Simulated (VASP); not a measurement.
# B (Fd-3m) in VASP: single point with PBE

Aim: the single point of B with PBE.

Everything below comes from runs of VASP 6.6.1. Logs are shortened: lines on timing, memory, paths and dates and some standing lists are left out, and cuts for length are marked.

**1. The cell of the first run**

It takes space group Fd-3m (No. 227, cubic). Conventional cell: a = 4.052 Å, b = 4.052 Å, c = 4.052 Å, α = 90.00°, β = 90.00°, γ = 90.00°. B (site symmetry -43m) has 4 B at 1.75 Å within 2.3 Å.

This isn't the form of B at room conditions, which is rhombohedral.

**2. Single point, PBE, non-collinear spin, zero start, spin-orbit coupling**

INCAR

```
ALGO = Normal
EDIFF = 1E-6
ENCUT = 500
GGA = PE
GGA_COMPAT = F
ISIF = 2
ISMEAR = -1
LASPH = T
LCHARG = F
LORBIT = 11
LORBMOM = T
LREAL = F
LSORBIT = T
LWAVE = F
MAGMOM = 0 0 0 0 0 0
NBANDS = 18
NELM = 200
PREC = Accurate
SIGMA = 0.1
```

KPOINTS

```
k-points
0
Gamma
  13 13 13
```

POSCAR

```
B
1.0
    0.0000000000      2.0261947002      2.0261947002
    2.0261947002      0.0000000000      2.0261947002
    2.0261947002      2.0261947002      0.0000000000
B
2
Direct
    0.1250000000      0.1250000000      0.1250000000
    0.8750000000      0.8750000000      0.8750000000
```

Potentials or basis: VASP PAW PBE potentials, release 64 (B).

Launch:

```sh
> cat potpaw_PBE.64/B/POTCAR > POTCAR
> mpirun -np 1 vasp_ncl > vasp.out
```

OUTCAR:

```text
EDIFF = 1E-6
   ENCUT = 500
   GGA = PE
   ISIF = 2
   ISMEAR = -1
   LASPH = T
   LORBIT = 11
   LREAL = F
   LSORBIT = T
   NELM = 200
   PREC = Accurate

 ion  position               nearest neighbor table
   1  0.125  0.125  0.125-   2 1.75   2 1.75   2 1.75   2 1.75
   2  0.875  0.875  0.875-   1 1.75   1 1.75   1 1.75   1 1.75

  LATTYP: Found a face centered cubic cell.
 ALAT       =     4.0523894004

  Lattice vectors:

 A1 = (   0.0000000000,   2.0261947002,   2.0261947002)
 A2 = (   2.0261947002,   0.0000000000,   2.0261947002)
 A3 = (   2.0261947002,   2.0261947002,   0.0000000000)

Analysis of symmetry for initial positions (statically):
=====================================================================
 Subroutine PRICEL returns:
 Original cell was already a primitive cell.

 Routine SETGRP: Setting up the symmetry group for a
 face centered cubic supercell.

 Subroutine GETGRP returns: Found 48 space group operations
 (whereof 12 operations were pure point group operations)
 out of a pool of 48 trial point group operations.

The static configuration has the point symmetry D_3d.
 The point group associated with its full space group is O_h .

Analysis of symmetry for dynamics (positions and initial velocities):
=====================================================================
 Subroutine PRICEL returns:
 Original cell was already a primitive cell.

 Routine SETGRP: Setting up the symmetry group for a
 face centered cubic supercell.

 Subroutine GETGRP returns: Found 48 space group operations
 (whereof 12 operations were pure point group operations)
 out of a pool of 48 trial point group operations.

The dynamic configuration has the point symmetry D_3d.
 The point group associated with its full space group is O_h .

Analysis of structural, dynamic, and magnetic symmetry:
=====================================================================
 Subroutine PRICEL returns:
 Original cell was already a primitive cell.

 Routine SETGRP: Setting up the symmetry group for a
 face centered cubic supercell.

 Subroutine GETGRP returns: Found 48 space group operations
 (whereof 12 operations were pure point group operations)
 out of a pool of 48 trial point group operations.

The overall configuration has the point symmetry D_3d.
 The point group associated with its full space group is O_h .

 Subroutine INISYM returns: Found 48 space group operations
 (whereof 12 operations are pure point group operations),
 and found     1 'primitive' translations

----------------------------------------------------------------------------------------

                                     Primitive cell

  volume of cell :      16.6369

  direct lattice vectors                    reciprocal lattice vectors
     0.000000000  2.026194700  2.026194700    -0.246767993  0.246767993  0.246767993
     2.026194700  0.000000000  2.026194700     0.246767993 -0.246767993  0.246767993
     2.026194700  2.026194700  0.000000000     0.246767993  0.246767993 -0.246767993

  length of vectors
     2.865472025  2.865472025  2.865472025     0.427414702  0.427414702  0.427414702

  position of ions in fractional coordinates (direct lattice)
     0.125000000  0.125000000  0.125000000
     0.875000000  0.875000000  0.875000000

  ion indices of the primitive-cell ions
   primitive index   ion index
                 1           1
                 2           2

----------------------------------------------------------------------------------------

 KPOINTS: k-points

Automatic generation of k-mesh.
 Grid dimensions read from file:
 generate k-points for:   13   13   13

 Generating k-lattice:

  Cartesian coordinates                     Fractional coordinates (reciprocal lattice)
[... 95 lines left out ...]
   NGX = 11   NGY = 11   NGZ = 11

 number of electron       6.0000000 magnetization       0.0000000      0.0000000      0.0000000

 number of electron       6.0000000 magnetization       0.0000000     -0.0000000     -0.0000000

 number of electron       6.0000000 magnetization      -0.0000000      0.0000000      0.0000000

 Free energy of the ion-electron system (eV)
  ---------------------------------------------------
  ext. energy  EPLUGINS =         0.00000000
  ---------------------------------------------------
  free energy    TOTEN  =       -11.53293675 eV

  energy without entropy =      -11.50690690  energy(sigma->0) =      -11.51992183

 E-fermi :   3.7553     XC(G=0): -11.1964

 val. band max:        3.7380615155   @ k =  -0.4615   0.1538   0.0000
 cond. band min:       3.7553765592   @ k =   0.4615   0.2308   0.0000
 fundamental gap:      0.0173150437
 Fermi energy:         3.7552741062

 k-point     1 :       0.0000    0.0000    0.0000
  band No.  band energies     occupation
      1      -9.1228      1.00000
      2      -9.1228      1.00000
      3       7.7756      0.00000
      4       7.7756      0.00000
      5       7.7817      0.00000
      6       7.7817      0.00000
[... 481 lines left out ...]
      5       4.1898      0.01280
      6       4.1898      0.01280
[... 10 lines left out ...]
     17      23.5598      0.00000
     18      23.5598      0.00000

 [... further k-points ...]

------------------------ aborting loop because EDIFF is reached ----------------------------------------

  FORCE on cell =-STRESS in cart. coord.  units (eV):
  Direction    XX          YY          ZZ          XY          YZ          ZX
  --------------------------------------------------------------------------------------
  -------------------------------------------------------------------------------------
  Total        0.0019031      0.0019031      0.0019031     -0.0000000     -0.0000000     -0.0000000
  in kB        0.1832716      0.1832716      0.1832716     -0.0000000     -0.0000000     -0.0000000
  external PRESSURE =       0.1832716 kB  Pullay stress =       0.0000000 kB

 VOLUME and BASIS-vectors are now :
 -----------------------------------------------------------------------------
  energy-cutoff  :      500.00
  volume of cell :       16.64
      direct lattice vectors                 reciprocal lattice vectors
     0.000000000  2.026194700  2.026194700    -0.246767993  0.246767993  0.246767993
     2.026194700  0.000000000  2.026194700     0.246767993 -0.246767993  0.246767993
     2.026194700  2.026194700  0.000000000     0.246767993  0.246767993 -0.246767993

 POSITION                                       TOTAL-FORCE (eV/Angst)
 -----------------------------------------------------------------------------------
      0.50655      0.50655      0.50655        -0.000000      0.000000      0.000000
      3.54584      3.54584      3.54584         0.000000     -0.000000     -0.000000
 -----------------------------------------------------------------------------------
    total drift:                                0.000000      0.000000      0.000000

  FREE ENERGIE OF THE ION-ELECTRON SYSTEM (eV)
  ---------------------------------------------------
  free  energy   TOTEN  =       -11.5329367508 eV

  energy  without entropy=      -11.5069069046  energy(sigma->0) =      -11.51992183

 orbital moment (x)

 # of ion     p       tot
 --------------------------------
  1        -0.000  -0.000
  2        -0.000  -0.000
 --------------------------------
           -0.000  -0.000

 orbital moment (y)

 # of ion     p       tot
 --------------------------------
  1         0.000   0.000
  2         0.000   0.000
 --------------------------------
            0.000   0.000

 orbital moment (z)

 # of ion     p       tot
 --------------------------------
  1        -0.000  -0.000
  2         0.000   0.000
 --------------------------------
           -0.000  -0.000

 Spin-Orbit-Coupling matrix elements

 Ion:    1  E_soc:     -0.0000027
 l=   1
     0.0000000    -0.0000005    -0.0000005
    -0.0000005     0.0000000    -0.0000005
    -0.0000005    -0.0000005     0.0000000
 l=   2
     0.0000000     0.0000000     0.0000000     0.0000000     0.0000000
     0.0000000     0.0000000     0.0000000     0.0000000     0.0000000
     0.0000000     0.0000000     0.0000000     0.0000000     0.0000000
     0.0000000     0.0000000     0.0000000     0.0000000     0.0000000
     0.0000000     0.0000000     0.0000000     0.0000000     0.0000000
 l=   3
     0.0000000     0.0000000     0.0000000     0.0000000     0.0000000     0.0000000     0.0000000
     0.0000000     0.0000000     0.0000000     0.0000000     0.0000000     0.0000000     0.0000000
     0.0000000     0.0000000     0.0000000     0.0000000     0.0000000     0.0000000     0.0000000
     0.0000000     0.0000000     0.0000000     0.0000000     0.0000000     0.0000000     0.0000000
     0.0000000     0.0000000     0.0000000     0.0000000     0.0000000     0.0000000     0.0000000
     0.0000000     0.0000000     0.0000000     0.0000000     0.0000000     0.0000000     0.0000000
     0.0000000     0.0000000     0.0000000     0.0000000     0.0000000     0.0000000     0.0000000

 Ion:    2  E_soc:     -0.0000027
 l=   1
     0.0000000    -0.0000005    -0.0000005
    -0.0000005     0.0000000    -0.0000005
    -0.0000005    -0.0000005     0.0000000
 l=   2
     0.0000000     0.0000000     0.0000000     0.0000000     0.0000000
     0.0000000     0.0000000     0.0000000     0.0000000     0.0000000
     0.0000000     0.0000000     0.0000000     0.0000000     0.0000000
     0.0000000     0.0000000     0.0000000     0.0000000     0.0000000
     0.0000000     0.0000000     0.0000000     0.0000000     0.0000000
 l=   3
     0.0000000     0.0000000     0.0000000     0.0000000     0.0000000     0.0000000     0.0000000
     0.0000000     0.0000000     0.0000000     0.0000000     0.0000000     0.0000000     0.0000000
     0.0000000     0.0000000     0.0000000     0.0000000     0.0000000     0.0000000     0.0000000
     0.0000000     0.0000000     0.0000000     0.0000000     0.0000000     0.0000000     0.0000000
     0.0000000     0.0000000     0.0000000     0.0000000     0.0000000     0.0000000     0.0000000
     0.0000000     0.0000000     0.0000000     0.0000000     0.0000000     0.0000000     0.0000000
     0.0000000     0.0000000     0.0000000     0.0000000     0.0000000     0.0000000     0.0000000

 total charge

# of ion       s       p       d       tot
------------------------------------------
    1        0.761   1.118   0.000   1.879
    2        0.761   1.118   0.000   1.879
--------------------------------------------------
tot          1.521   2.236   0.000   3.758

 magnetization (x)

# of ion       s       p       d       tot
------------------------------------------
    1        0.000   0.000   0.000   0.000
    2        0.000   0.000   0.000   0.000
--------------------------------------------------
tot          0.000   0.000   0.000   0.000

 magnetization (y)

# of ion       s       p       d       tot
------------------------------------------
    1        0.000   0.000   0.000   0.000
    2        0.000   0.000   0.000   0.000
--------------------------------------------------
tot          0.000   0.000   0.000   0.000

 magnetization (z)

# of ion       s       p       d       tot
------------------------------------------
    1        0.000   0.000   0.000   0.000
    2        0.000   0.000   0.000   0.000
--------------------------------------------------
tot          0.000   0.000   0.000   0.000
```

It took 66 s on 1 thread of Intel Xeon 8481C, shared host; peak memory 0.2 GiB.

Results:

- Free energy: -11.5329 eV
- Pressure: 0.0 GPa
- Net moment: 0.00 μB per cell
- Valence electrons inside the program's atomic spheres: B 1.88

Moments on the atoms (μB; x, y, z):
```
B   0.00 0.00 0.00
B   0.00 0.00 0.00
```
